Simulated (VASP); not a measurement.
# ZnS (F-43m) in VASP: notebook, part 2 of 2

VASP 6.6.1. Earlier steps stand in the parts before.

### Step 3. Relaxation of cell and atoms, LDA, target pressure 5 GPa, at which the enthalpy is minimised

INCAR

```
  PREC = Accurate
  ENCUT = 500
  EDIFF = 1E-7
  ISMEAR = 0
  SIGMA = 0.01
  LREAL = F
  LASPH = T
  NELM = 120
  ALGO = Normal
  ISIF = 3
  LWAVE = F
  LCHARG = F
  IBRION = 2
  NSW = 100
  EDIFFG = -0.002
  PSTRESS = 50.0
  GGA_COMPAT = F
  NELMIN = 4
```

KPOINTS

```
regular mesh
0
Gamma
  8 8 8
```

POSCAR

```
ZnS
1.0
    0.0000000000      2.6484702499      2.6484702499
    2.6484702499      0.0000000000      2.6484702499
    2.6484702499      2.6484702499      0.0000000000
Zn S
1 1
Direct
    0.7500000000      0.7500000000      0.7500000000
    0.0000000000      0.0000000000      0.0000000000
```

Potentials or basis: VASP PAW LDA potentials, release 64 (Zn, S).

Command:

```
$ cat potpaw_LDA.64/Zn/POTCAR potpaw_LDA.64/S/POTCAR > POTCAR
$ mpirun -np 1 vasp_std > vasp.out
```

OUTCAR:

```text
PREC = Accurate
   ENCUT = 500
   EDIFF = 1E-7
   ISMEAR = 0
   LREAL = F
   LASPH = T
   NELM = 120
   ISIF = 3
   IBRION = 2
   NSW = 100
   EDIFFG = -0.002
   PSTRESS = 50.0
   NELMIN = 4

 ion  position               nearest neighbor table
   1  0.750  0.750  0.750-   2 2.29   2 2.29   2 2.29   2 2.29
   2  0.000  0.000  0.000-   1 2.29   1 2.29   1 2.29   1 2.29

  LATTYP: Found a face centered cubic cell.
 ALAT       =     5.2969404998

  Lattice vectors:

 A1 = (   0.0000000000,   2.6484702499,   2.6484702499)
 A2 = (   2.6484702499,   0.0000000000,   2.6484702499)
 A3 = (   2.6484702499,   2.6484702499,   0.0000000000)

Analysis of symmetry for initial positions (statically):
=====================================================================
 Subroutine PRICEL returns:
 Original cell was already a primitive cell.

 Routine SETGRP: Setting up the symmetry group for a
 face centered cubic supercell.

 Subroutine GETGRP returns: Found 24 space group operations
 (whereof 24 operations were pure point group operations)
 out of a pool of 48 trial point group operations.

The static configuration has the point symmetry T_d .

Analysis of symmetry for dynamics (positions and initial velocities):
=====================================================================
 Subroutine PRICEL returns:
 Original cell was already a primitive cell.

 Routine SETGRP: Setting up the symmetry group for a
 face centered cubic supercell.

 Subroutine GETGRP returns: Found 24 space group operations
 (whereof 24 operations were pure point group operations)
 out of a pool of 48 trial point group operations.

The dynamic configuration has the point symmetry T_d .

 Subroutine INISYM returns: Found 24 space group operations
 (whereof 24 operations are pure point group operations),
 and found     1 'primitive' translations

[... 134 lines left out ...]

 number of electron      18.0000014 magnetization

 Free energy of the ion-electron system (eV)
  ---------------------------------------------------
  ext. energy  EPLUGINS =         0.00000000
  ---------------------------------------------------
  free energy    TOTEN  =        -8.20739569 eV

  energy without entropy =       -8.20739569  energy(sigma->0) =       -8.20739569

------------------------ aborting loop because EDIFF is reached ----------------------------------------

  FORCE on cell =-STRESS in cart. coord.  units (eV):
  Direction    XX          YY          ZZ          XY          YZ          ZX
  --------------------------------------------------------------------------------------
  -------------------------------------------------------------------------------------
  Total        0.0544118      0.0544118      0.0544118      0.0000000     -0.0000000      0.0000000
  in kB        2.3463262      2.3463262      2.3463262      0.0000000     -0.0000000      0.0000000
  external PRESSURE =     -47.6536738 kB  Pullay stress =      50.0000000 kB
[... 177 lines left out ...]
--------------------------------------- Ionic step        6  -------------------------------------------

 number of electron      17.9999986 magnetization

 Free energy of the ion-electron system (eV)
  ---------------------------------------------------
  ext. energy  EPLUGINS =         0.00000000
  ---------------------------------------------------
  free energy    TOTEN  =        -8.17958762 eV

  energy without entropy =       -8.17958762  energy(sigma->0) =       -8.17958762

 E-fermi :   3.1259     XC(G=0): -10.5452

 val. band max:        3.0222676468   @ k =   0.0000   0.0000   0.0000
 cond. band min:       5.4087240958   @ k =   0.0000   0.0000   0.0000
 fundamental gap:      2.3864564490
 Fermi energy:         3.1258978270

 k-point     1 :       0.0000    0.0000    0.0000
  band No.  band energies     occupation
      1     -10.9098      2.00000
      2      -3.9766      2.00000
      3      -3.9766      2.00000
      4      -3.9766      2.00000
      5      -3.3614      2.00000
      6      -3.3614      2.00000
      7       3.0223      2.00000
      8       3.0223      2.00000
      9       3.0223      2.00000
     10       5.4087      0.00000
     11       9.1812      0.00000
     12       9.1812      0.00000
     13       9.1812      0.00000
[... 354 lines left out ...]
  band No.  band energies     occupation
      1      -9.5484      2.00000
      2      -3.8388      2.00000
      3      -3.7575      2.00000
      4      -3.4592      2.00000
      5      -3.3479      2.00000
      6      -3.0242      2.00000
      7      -2.5830      2.00000
      8       0.2497      2.00000
      9       1.2491      2.00000
     10       8.0445      0.00000
     11       8.6842      0.00000
     12      10.9597      0.00000
     13      12.1720      0.00000

 [... further k-points ...]

------------------------ aborting loop because EDIFF is reached ----------------------------------------

  FORCE on cell =-STRESS in cart. coord.  units (eV):
  Direction    XX          YY          ZZ          XY          YZ          ZX
  --------------------------------------------------------------------------------------
  -------------------------------------------------------------------------------------
  Total        1.1022161      1.1022161      1.1022161     -0.0000000      0.0000000      0.0000000
  in kB       49.9049026     49.9049026     49.9049026     -0.0000000      0.0000000      0.0000000
  external PRESSURE =      -0.0950974 kB  Pullay stress =      50.0000000 kB
[... 21 lines left out ...]
  energy  without entropy=       -8.1795876244  energy(sigma->0) =       -8.17958762

  enthalpy is  TOTEN    =        -7.0752712217 eV   P V=        1.1043164027

 reached required accuracy - stopping structural energy minimisation
```

OSZICAR:

```text
N       E                     dE             d eps       ncg     rms          rms(c)
DAV:   1     0.770536145808E+02    0.77054E+02   -0.86830E+03   754   0.162E+03
DAV:   2    -0.332869289906E+01   -0.80382E+02   -0.76123E+02   804   0.269E+02
DAV:   3    -0.858045929499E+01   -0.52518E+01   -0.52226E+01   939   0.682E+01
[... 53 lines left out ...]
DAV:   2    -0.817959222850E+01    0.29912E-04   -0.10754E-04   899   0.355E-01    0.167E-02
DAV:   3    -0.817958870347E+01    0.35250E-05   -0.41219E-06   887   0.290E-02    0.767E-03
DAV:   4    -0.817958775955E+01    0.94392E-06   -0.64702E-07   884   0.147E-02    0.351E-03
DAV:   5    -0.817958762850E+01    0.13105E-06   -0.72648E-08   377   0.706E-03    0.107E-03
DAV:   6    -0.817958762438E+01    0.41234E-08   -0.10375E-07   377   0.343E-03
   6 F= -.70752712E+01 E0= -.70752712E+01  d E =-.831434E-05
```

CONTCAR:

```text
ZnS
   1.00000000000000
     0.0000000000000000    2.6057617319175619    2.6057617319175619
     2.6057617319175619   -0.0000000000000000    2.6057617319175619
     2.6057617319175619    2.6057617319175619   -0.0000000000000000
  Zn              S
     1     1
Direct
     0.7500000000000000    0.7500000000000000    0.7500000000000000
     0.0000000000000000    0.0000000000000000    0.0000000000000000

  0.00000000E+00  0.00000000E+00  0.00000000E+00
  0.00000000E+00  0.00000000E+00  0.00000000E+00
```

Wall time 28 s (1 thread of Intel Xeon 8481C, shared host); peak memory 0.15 GiB.

What came out:

```yaml
Free_energy: -8.1796 eV
Relaxed_volume: 17.69 Å³/atom
Relaxed_cell: a = 3.685 Å, b = 3.685 Å, c = 3.685 Å, α = 60.00°, β = 60.00°, γ = 60.00°
Space_group_after_relaxing_to_0.1_Å: F-43m (No. 216)
Energy_change_on_relaxing_the_run_minimises_the_enthalpy: +13.9 meV/atom
Ionic_steps: 6
Pressure_after_relaxing: 5.0 GPa
Band_gap_on_the_k_mesh: 2.39 eV
```

The path:
| step | energy change (eV) | largest force (eV/Å) | pressure (GPa) | volume (Å³) |
| --- | --- | --- | --- | --- |
| 1 | 0.0000 | 0.0000 | 0.23 | 37.15 |
| 2 | 0.0756 | 0.0000 | 8.73 | 34.26 |
| 3 | 0.0277 | 0.0000 | 4.97 | 35.39 |
| 4 | 0.0288 | 0.0000 | 5.09 | 35.36 |
| 5 | 0.0273 | 0.0000 | 4.96 | 35.40 |
| 6 | 0.0278 | 0.0000 | 4.99 | 35.39 |

Final structure:
```yaml
crystal:
  lattice:
    - [0.00000, 2.60576, 2.60576]
    - [2.60576, 0.00000, 2.60576]
    - [2.60576, 2.60576, 0.00000]
  atoms:
    - { symbol: Zn, position: [0.75000, 0.75000, 0.75000] }
    - { symbol: S, position: [0.00000, 0.00000, 0.00000] }
```

Caveat: the cell is relaxed towards a set pressure, so the run minimises the enthalpy, not the energy. LDA usually gives volumes a few per cent too small.
